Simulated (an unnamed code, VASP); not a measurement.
# One calculation of ZnO, two programs

```
Zn O
1.0
     5.51757    0.00000    0.00000
     0.00000    5.51757    0.00000
     0.00000    0.00000    3.25878
Zn O
4 4
Direct
  0.18197 0.18197 0.50000
  0.81803 0.81803 0.50000
  0.68197 0.31803 0.00000
  0.31803 0.68197 0.00000
  0.81725 0.18275 0.50000
  0.18275 0.81725 0.50000
  0.68275 0.68275 0.00000
  0.31725 0.31725 0.00000
```

Alike in both runs: task relaxation of cell and atoms; functional PBE; k mesh 1 × 1 × 2; occupations gaussian, width 0.02 eV; no spin polarisation.

|  | VASP | unnamed code |
| --- | --- | --- |
| version | VASP 6.6.1 | unnamed code |
| potentials or method | VASP PAW PBE potentials, release 64 (Zn, O), cutoff 600 eV | scalar-relativistic, plane waves, PAW |
| valence electrons in the cell | 72 | 72 |

|  | VASP | unnamed code | unnamed code less VASP |
| --- | --- | --- | --- |
| gap on the k mesh at the Fermi level, each at its own relaxed structure (eV) | 2.39 | 2.49 | +0.105 |
| relaxed volume (Å³/atom) | 9.58 | 9.51 | -0.072 |
| relaxed cell length with the largest relative difference (Å) | 3.883 | 3.872 | -0.0113 |

The k mesh is coarse, so the values compare programs but aren't converged. Noted on VASP's run: the volume moved by over 15 %.

How long it took:

- unnamed code: 13 s of wall time on 2 threads of an Intel Xeon at 2.7 GHz, started by `dft run input.yaml --threads 2 --pin off --max-ram 5120MiB --backend cpu --events-out ev --progress --plain --runs-dir out`.

Each run was timed once on a host shared with other jobs, which can slow it. The unnamed code's time covers its whole relaxation, of 17 steps. The unnamed code was a development build. These times show the scale of the cost.
